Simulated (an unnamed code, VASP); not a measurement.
# Cd in VASP and in the unnamed code

```xyz
1
Lattice="0.0000 2.2513 2.2513 2.2513 0.0000 2.2513 2.2513 2.2513 0.0000" Properties=species:S:1:pos:R:3 pbc="T T T"
Cd    0.0000    0.0000    0.0000
```

Alike in both runs: functional PBE; k mesh 16 × 16 × 16; occupations fermi-dirac, width 0.05 eV; non-collinear spin, spin-orbit coupling.

The unnamed code relaxed the structure, and its values are those at the end. VASP's run is a single point on that final structure, the one shown.

|  | VASP | unnamed code |
| --- | --- | --- |
| version | VASP 6.6.1 | unnamed code |
| potentials or method | VASP PAW PBE potentials, release 64 (Cd), cutoff 520 eV | all-electron LAPW |

The unnamed code gave:

| Item | Value |
| --- | --- |
| pressure (GPa) | 0.0 |

**Question.** What did VASP give for the same quantities?

**Answer.** Pressure (GPa): 0.3.

The unnamed code ran all-electron here, and VASP with PAW potentials.

Time and hardware:

|  | VASP | unnamed code |
| --- | --- | --- |
| wall time | not given | 136 s |
| run on | 1 core | 2 threads |
| processor | Intel Xeon Platinum 8488C (Sapphire Rapids) | Arm Neoverse N1 |
| launch command | `mpirun -np 1 vasp_ncl > vasp.out` | `dft run input.yaml --threads 2 --pin off --max-ram 6144MiB --backend cpu --events-out ev --progress --plain --runs-dir out` |

Each time is that of a single run on a shared host, so it is rough. The unnamed code's time covers its whole relaxation, of 2 steps. The unnamed code was a development build.
